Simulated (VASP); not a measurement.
Input of a VASP 6.6.1 run:

INCAR

```
SYSTEM = Al2O5
ALGO = Normal ; EDIFF = 1E-6
ENCUT = 600 ; GGA = PE
GGA_COMPAT = .FALSE. ; ISIF = 2
ISMEAR = -1 ; LASPH = .TRUE.
LCHARG = .TRUE. ; LELF = .TRUE.
LREAL = .FALSE. ; LVHAR = .TRUE.
LWAVE = .FALSE. ; NBANDS = 49
NELM = 120 ; PREC = Accurate
SIGMA = 0.06122561905347299
```

The input KPOINTS:

```
k-points
0
G
  11 11 11
  0 0 0
```

POSCAR

```
Al2O5
1.0
    5.0151738831      0.0000000000      0.0000000000
    0.0000000000      5.0151738831      0.0000000000
    0.0000000000      0.0000000000      5.0151738831
Al O
4 10
Direct
    0.0000000000      0.0000000000      0.0000000000
    0.5000000000      0.5000000000      0.0000000000
    0.5000000000      0.0000000000      0.5000000000
    0.0000000000      0.5000000000      0.5000000000
    0.5000000000      0.0000000000      0.0000000000
    0.0000000000      0.5000000000      0.0000000000
    0.0000000000      0.0000000000      0.5000000000
    0.5000000000      0.5000000000      0.5000000000
    0.7500000000      0.7500000000      0.2500000000
    0.7500000000      0.2500000000      0.7500000000
    0.2500000000      0.7500000000      0.7500000000
    0.7500000000      0.2500000000      0.2500000000
    0.2500000000      0.7500000000      0.2500000000
    0.2500000000      0.2500000000      0.7500000000
```

Potentials or basis: VASP PAW PBE potentials, release 64 (Al, O).

Launch:

```console
$ cat potpaw_PBE.64/Al/POTCAR potpaw_PBE.64/O/POTCAR > POTCAR
$ mpirun -np 1 vasp_std > vasp.out
```

(1) What does it give for the pressure?

(2) What does it give for the band gap on the k mesh?

Results:

(1) -0.6 GPa.

(2) zero (bands 36 and 37 overlap by 0.32 eV).

Timing: the PBE single point behind this (14 atoms in its input) took 6.2 min of wall time on one MPI rank of Intel Xeon 8259CL. The host was shared with other jobs, which can slow a run.
